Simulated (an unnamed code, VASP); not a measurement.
**BP: VASP beside the unnamed code**

```
CELL_PARAMETERS angstrom
0.01702 2.26900 2.26900
2.28602 0.00000 2.28602
2.26900 2.26900 0.01702
ATOMIC_POSITIONS crystal
B 0.00000 0.00000 0.00000
P 0.75000 0.75000 0.75000
```

Change from the starting cell: strain +0.0150 x Voigt [0, 0, 0, 0, 1, 0], atoms carried along.

Alike in both runs: task single point; functional r2SCAN; k mesh 10 × 10 × 10; occupations gaussian, width 0.05 eV; no spin polarisation.

|  | VASP | unnamed code |
| --- | --- | --- |
| version | VASP 6.6.1 | unnamed code |
| potentials or method | VASP PAW PBE potentials, release 64 (B, P), cutoff 520 eV | scalar-relativistic, plane waves, PAW |
| valence electrons in the cell | 8 | 8 |

|  | VASP | unnamed code | unnamed code less VASP |
| --- | --- | --- | --- |
| gap on the k mesh at the Fermi level (eV) | 1.41 | 1.38 | -0.029 |
| least direct gap on the mesh (eV) | 3.46 | 3.42 | -0.039 |
| pressure (GPa) | -0.6 | -0.1 | +0.51 |
| traceless stress, the component that is largest in VASP (GPa) | -3.21 | -3.20 | +0.002 |
| rms of the force components (eV/Å) | 0.059 | 0.060 | +0.0012 |

VASP's potentials were made for PBE, not for r2SCAN. Atom by atom the forces differ by 0.001 eV/Å (rms over components).

Run times:

|  | VASP | unnamed code |
| --- | --- | --- |
| wall time | not given | 15 s |
| run on | 1 core | 1 thread |
| processor | Intel Xeon Platinum 8175M (Skylake/Cascade Lake) | Intel Xeon at 2.5 GHz (Skylake/Cascade Lake) |
| launch command | `mpirun -np 1 vasp_std > vasp.out` | `dft run input.yaml --threads 1 --pin off --max-ram 2560MiB --backend cpu --events-out ev --progress --plain --runs-dir out` |

Each run was timed once on a host shared with other jobs, which can slow it. A time includes anything else that the run computed. The unnamed code was a development build.
